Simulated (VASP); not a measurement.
# Co (Fm-3m) in VASP: a series of runs, part 3 of 3

VASP 6.6.1.

## Step 4: Single point, PBE+U, collinear spin, ferromagnetic start

INCAR

```
SYSTEM = Co
  PREC = Accurate
  ENCUT = 690
  EDIFF = 1E-6
  ISMEAR = -1
  SIGMA = 0.05
  LREAL = .FALSE.
  LASPH = .TRUE.
  NELM = 200
  ALGO = Normal
  ISIF = 2
  LWAVE = .FALSE.
  LCHARG = .FALSE.
  ISPIN = 2
  MAGMOM = 3 3
  LORBIT = 11
  LMAXMIX = 4
  LDAU = .TRUE.
  LDAUTYPE = 2
  LDAUL = 2
  LDAUU = 2.7
  LDAUJ = 0
  LDAUPRINT = 1
  GGA = PE
  NBANDS = 28
  GGA_COMPAT = .FALSE.
```

KPOINTS

```
regular mesh
0
G
  6 12 12
  0 0 0
```

POSCAR

```
Co
1.0
    0.0000000000      3.5890000000      3.5890000000
    1.7945000000      0.0000000000      1.7945000000
    1.7945000000      1.7945000000      0.0000000000
Co
2
Direct
    0.0000000000      0.0000000000      0.0000000000
    0.5000000000      0.0000000000      0.0000000000
```

Potentials or basis: VASP PAW PBE potentials, release 64 (Co_sv).

Run with:

```
$ cat potpaw_PBE.64/Co_sv/POTCAR > POTCAR
$ mpirun -np 1 vasp_std > vasp.out
```

OUTCAR:

```text
SYSTEM = Co
   PREC = Accurate
   ENCUT = 690
   EDIFF = 1E-6
   ISMEAR = -1
   LREAL = .FALSE.
   LASPH = .TRUE.
   NELM = 200
   ISIF = 2
   ISPIN = 2
   LORBIT = 11
   GGA = PE

 ion  position               nearest neighbor table
   1  0.000  0.000  0.000-   2 2.54   2 2.54   2 2.54   2 2.54   2 2.54   2 2.54
   2  0.500  0.000  0.000-   1 2.54   1 2.54   1 2.54   1 2.54   1 2.54   1 2.54

  LATTYP: Found a trigonal (rhomboedric) cell.
 ALAT       =     4.3956093434
 COS(alpha) =     0.8333333333

  Lattice vectors:

 A1 = (   1.7945000000,  -1.7945000000,  -3.5890000000)
 A2 = (   3.5890000000,  -1.7945000000,  -1.7945000000)
 A3 = (   1.7945000000,  -3.5890000000,  -1.7945000000)

Analysis of symmetry for initial positions (statically):
=====================================================================
 Subroutine PRICEL returns following result:

  LATTYP: Found a face centered cubic cell.
 ALAT       =     3.5890000000
[... 12 lines left out ...]
 Subroutine GETGRP returns: Found 12 space group operations
 (whereof 12 operations were pure point group operations)
 out of a pool of 12 trial point group operations.

The static configuration has the point symmetry D_3d.

Analysis of symmetry for dynamics (positions and initial velocities):
=====================================================================
 Subroutine PRICEL returns following result:

  LATTYP: Found a face centered cubic cell.
 ALAT       =     3.5890000000
[... 12 lines left out ...]
 Subroutine GETGRP returns: Found 12 space group operations
 (whereof 12 operations were pure point group operations)
 out of a pool of 12 trial point group operations.

The dynamic configuration has the point symmetry D_3d.

Analysis of structural, dynamic, and magnetic symmetry:
=====================================================================
 Subroutine PRICEL returns following result:

  LATTYP: Found a face centered cubic cell.
 ALAT       =     3.5890000000
[... 12 lines left out ...]
 Subroutine GETGRP returns: Found 12 space group operations
 (whereof 12 operations were pure point group operations)
 out of a pool of 12 trial point group operations.

The overall configuration has the point symmetry D_3d.

 Subroutine INISYM returns: Found 12 space group operations
 (whereof 12 operations are pure point group operations),
 and found     2 'primitive' translations

----------------------------------------------------------------------------------------

                                     Primitive cell

  volume of cell :      11.5574

  direct lattice vectors                    reciprocal lattice vectors
[... 174 lines left out ...]
  o =  0.8614  v =  0.8068  0.2950  0.0000 -0.5118  0.0000  0.0000  0.0000  0.0000  0.0000  0.0000      0.0000  0.0000  0.0000  0.0000  0.0000  0.0000  0.0000  0.0000  0.0000  0.0000
  o =  0.8614  v =  0.5774 -0.5774 -0.0000  0.5774  0.0000  0.0000  0.0000  0.0000  0.0000  0.0000      0.0000  0.0000  0.0000  0.0000  0.0000  0.0000  0.0000  0.0000  0.0000  0.0000
  o =  0.8860  v =  0.0000  0.0000 -0.0000  0.0000  1.0000  0.0000  0.0000  0.0000  0.0000  0.0000      0.0000  0.0000  0.0000  0.0000  0.0000  0.0000  0.0000  0.0000  0.0000  0.0000
  o =  0.8860  v =  0.0000  0.0000 -1.0000 -0.0000 -0.0000  0.0000  0.0000  0.0000  0.0000  0.0000      0.0000  0.0000  0.0000  0.0000  0.0000  0.0000  0.0000  0.0000  0.0000  0.0000

atom =   2  type =  1  l = 2

 onsite density matrix

spin component  1

  0.8614 -0.0000 -0.0000  0.0000 -0.0000
 -0.0000  0.8614 -0.0000 -0.0000  0.0000
 -0.0000 -0.0000  0.8860  0.0000 -0.0000
  0.0000 -0.0000  0.0000  0.8614  0.0000
 -0.0000  0.0000 -0.0000  0.0000  0.8860

spin component  2

  0.6434  0.0000  0.0000 -0.0000 -0.0000
  0.0000  0.6434  0.0000  0.0000 -0.0000
  0.0000  0.0000  0.2305 -0.0000  0.0000
 -0.0000  0.0000 -0.0000  0.6434 -0.0000
 -0.0000 -0.0000  0.0000 -0.0000  0.2305

 occupancies and eigenvectors

  o =  0.2305  v =  0.0000  0.0000  0.0000  0.0000  0.0000 -0.0000 -0.0000  0.9995  0.0000 -0.0305      0.0000  0.0000  0.0000  0.0000  0.0000  0.0000  0.0000  0.0000  0.0000  0.0000
  o =  0.2305  v =  0.0000  0.0000  0.0000  0.0000  0.0000 -0.0000  0.0000  0.0305  0.0000  0.9995      0.0000  0.0000  0.0000  0.0000  0.0000  0.0000  0.0000  0.0000  0.0000  0.0000
  o =  0.6434  v =  0.0000  0.0000  0.0000  0.0000  0.0000 -0.5774  0.5774  0.0000 -0.5774  0.0000      0.0000  0.0000  0.0000  0.0000  0.0000  0.0000  0.0000  0.0000  0.0000  0.0000
  o =  0.6434  v =  0.0000  0.0000  0.0000  0.0000  0.0000  0.7212  0.0291  0.0000 -0.6921  0.0000      0.0000  0.0000  0.0000  0.0000  0.0000  0.0000  0.0000  0.0000  0.0000  0.0000
  o =  0.6434  v =  0.0000  0.0000  0.0000  0.0000  0.0000 -0.3828 -0.8160 -0.0000 -0.4332  0.0000      0.0000  0.0000  0.0000  0.0000  0.0000  0.0000  0.0000  0.0000  0.0000  0.0000
  o =  0.8614  v =  0.7726  0.1575  0.0000 -0.6151  0.0000  0.0000  0.0000  0.0000  0.0000  0.0000      0.0000  0.0000  0.0000  0.0000  0.0000  0.0000  0.0000  0.0000  0.0000  0.0000
  o =  0.8614  v = -0.2642 -0.8012 -0.0000 -0.5370  0.0000  0.0000  0.0000  0.0000  0.0000  0.0000      0.0000  0.0000  0.0000  0.0000  0.0000  0.0000  0.0000  0.0000  0.0000  0.0000
  o =  0.8614  v =  0.5774 -0.5774 -0.0000  0.5774  0.0000  0.0000  0.0000  0.0000  0.0000  0.0000      0.0000  0.0000  0.0000  0.0000  0.0000  0.0000  0.0000  0.0000  0.0000  0.0000
  o =  0.8860  v =  0.0000  0.0000 -0.0000  0.0000  1.0000  0.0000  0.0000  0.0000  0.0000  0.0000      0.0000  0.0000  0.0000  0.0000  0.0000  0.0000  0.0000  0.0000  0.0000  0.0000
  o =  0.8860  v =  0.0000  0.0000 -1.0000 -0.0000 -0.0000  0.0000  0.0000  0.0000  0.0000  0.0000      0.0000  0.0000  0.0000  0.0000  0.0000  0.0000  0.0000  0.0000  0.0000  0.0000

 number of electron      33.9999966 magnetization       3.6366290

 Free energy of the ion-electron system (eV)
  ---------------------------------------------------
  ext. energy  EPLUGINS =         0.00000000
  ---------------------------------------------------
  free energy    TOTEN  =        -9.46449775 eV

  energy without entropy =       -9.45420338  energy(sigma->0) =       -9.45935057

 E-fermi :  11.3696     XC(G=0): -13.4720

 val. band max:       11.3644651889   @ k =   0.0000  -0.4167   0.2500
 cond. band min:      11.3999774833   @ k =   0.3333   0.1667   0.0000
 fundamental gap:      0.0355122944
 Fermi energy:        11.3696215686

 spin component 1

 k-point     1 :       0.0000    0.0000    0.0000
  band No.  band energies     occupation
      1     -84.8658      1.00000
      2     -84.8247      1.00000
      3     -48.2298      1.00000
      4     -48.0116      1.00000
      5     -48.0116      1.00000
      6     -47.9760      1.00000
[... 1481 lines left out ...]
     27      32.9498      0.00000
     28      36.0714      0.00000

 [... further k-points ...]

------------------------ aborting loop because EDIFF is reached ----------------------------------------

  FORCE on cell =-STRESS in cart. coord.  units (eV):
  Direction    XX          YY          ZZ          XY          YZ          ZX
  --------------------------------------------------------------------------------------
  -------------------------------------------------------------------------------------
  Total       -0.6157603     -0.6157603     -0.6157603     -0.0000062      0.0000062     -0.0000062
  in kB      -42.6807322    -42.6807322    -42.6807322     -0.0004325      0.0004325     -0.0004325
  external PRESSURE =     -42.6807322 kB  Pullay stress =       0.0000000 kB

 VOLUME and BASIS-vectors are now :
 -----------------------------------------------------------------------------
  energy-cutoff  :      690.00
  volume of cell :       23.11
      direct lattice vectors                 reciprocal lattice vectors
     0.000000000  3.589000000  3.589000000    -0.139314572  0.139314572  0.139314572
     1.794500000  0.000000000  1.794500000     0.278629145 -0.278629145  0.278629145
     1.794500000  1.794500000  0.000000000     0.278629145  0.278629145 -0.278629145

 POSITION                                       TOTAL-FORCE (eV/Angst)
 -----------------------------------------------------------------------------------
      0.00000      0.00000      0.00000        -0.000000     -0.000000     -0.000000
      0.00000      1.79450      1.79450         0.000000      0.000000      0.000000
 -----------------------------------------------------------------------------------
    total drift:                                0.000000      0.000000      0.000000

  FREE ENERGIE OF THE ION-ELECTRON SYSTEM (eV)
  ---------------------------------------------------
  free  energy   TOTEN  =        -9.4644977535 eV

  energy  without entropy=       -9.4542033774  energy(sigma->0) =       -9.45935057

 total charge

# of ion       s       p       d       tot
------------------------------------------
    1        2.233   6.104   6.718  15.056
    2        2.233   6.104   6.718  15.056
--------------------------------------------------
tot          4.466  12.209  13.437  30.111

 magnetization (x)

# of ion       s       p       d       tot
------------------------------------------
    1       -0.002  -0.017   1.963   1.943
    2       -0.002  -0.017   1.963   1.943
--------------------------------------------------
tot         -0.005  -0.035   3.926   3.886
```

OSZICAR:

```text
N       E                     dE             d eps       ncg     rms          rms(c)
DAV:   1     0.619054092594E+03    0.61905E+03   -0.21794E+04 14500   0.422E+03
DAV:   2     0.386295385246E+02   -0.58042E+03   -0.55242E+03 16516   0.959E+02
DAV:   3    -0.986231442450E+01   -0.48492E+02   -0.47501E+02 16512   0.265E+02
DAV:   4    -0.105527233342E+02   -0.69041E+00   -0.68981E+00 15752   0.290E+01
DAV:   5    -0.105926001791E+02   -0.39877E-01   -0.39876E-01 15352   0.772E+00    0.174E+01
DAV:   6    -0.957266437724E+01    0.10199E+01   -0.99489E+00 13936   0.897E+01    0.147E+01
DAV:   7    -0.933854947893E+01    0.23411E+00   -0.18262E+00 13936   0.371E+01    0.538E+00
DAV:   8    -0.938123021833E+01   -0.42681E-01   -0.74855E-02 17448   0.467E+00    0.213E+00
DAV:   9    -0.942429301787E+01   -0.43063E-01   -0.24600E-02 18564   0.240E+00    0.122E+00
DAV:  10    -0.945559104892E+01   -0.31298E-01   -0.17521E-02 16428   0.261E+00    0.633E-01
DAV:  11    -0.946369437644E+01   -0.81033E-02   -0.45091E-03 17496   0.886E-01    0.282E-01
DAV:  12    -0.946442381662E+01   -0.72944E-03   -0.93146E-04 16372   0.423E-01    0.988E-02
DAV:  13    -0.946448944454E+01   -0.65628E-04   -0.10168E-04 14276   0.166E-01    0.225E-02
DAV:  14    -0.946449592916E+01   -0.64846E-05   -0.80615E-06 14992   0.618E-02    0.104E-02
DAV:  15    -0.946449733890E+01   -0.14097E-05   -0.86636E-07  7676   0.163E-02    0.714E-03
DAV:  16    -0.946449775345E+01   -0.41455E-06   -0.45136E-07  6356   0.164E-02
   1 F= -.94644978E+01 E0= -.94593506E+01  d E =-.102944E-01  mag=     3.6367
```

stdout:

```text
POSCAR found type information on POSCAR Co
 POSCAR found :  1 types and       2 ions
 scaLAPACK will be used
 LDA part: xc-table for (Slater+PW92), standard interpolation
 -----------------------------------------------------------------------------
|                                                                             |
|           W    W    AA    RRRRR   N    N  II  N    N   GGGG   !!!           |
|           W    W   A  A   R    R  NN   N  II  NN   N  G    G  !!!           |
|           W    W  A    A  R    R  N N  N  II  N N  N  G       !!!           |
|           W WW W  AAAAAA  RRRRR   N  N N  II  N  N N  G  GGG   !            |
|           WW  WW  A    A  R   R   N   NN  II  N   NN  G    G                |
|           W    W  A    A  R    R  N    N  II  N    N   GGGG   !!!           |
|                                                                             |
|     Your reciprocal lattice and k-lattice belong to different lattice       |
|     classes:                                                                |
|                                                                             |
|        The reciprocal lattice is rhombohedral (trigonal),                   |
|        whereas your k-lattice is body-centered cubic.                       |
|                                                                             |
|     Results are often still useful ...                                      |
|                                                                             |
 -----------------------------------------------------------------------------

 POSCAR, INCAR and KPOINTS ok, starting setup
 FFT: planning ... GRIDC
 FFT: planning ... GRID_SOFT
 FFT: planning ... GRID
 WAVECAR not read
 entering main loop
```

Run time: 2.6 min. Hardware: 1 thread of Intel Xeon Platinum 8375C at 2.90GHz (Ice Lake), shared host; peak memory 0.27 GiB.

Results:

| Item | Value |
| --- | --- |
| Free energy | -9.4645 eV |
| Pressure | -4.3 GPa |
| Net moment | 3.64 μB per cell |
| Site moments | Co +1.94 μB |
| Valence electrons inside the program's atomic spheres | Co 15.06 |

Eigenvalues of the final occupation matrices:
```csv
site,spin,trace,eigenvalues
site 1 d,1,4.36,0.86 0.86 0.86 0.89 0.89
site 1 d,2,2.39,0.23 0.23 0.64 0.64 0.64
site 2 d,1,4.36,0.86 0.86 0.86 0.89 0.89
site 2 d,2,2.39,0.23 0.23 0.64 0.64 0.64
```

Caveat: the cell stands under tension; the U is typed as a test and isn't derived for this compound. The state reached can hang on the start; a lower one may exist.
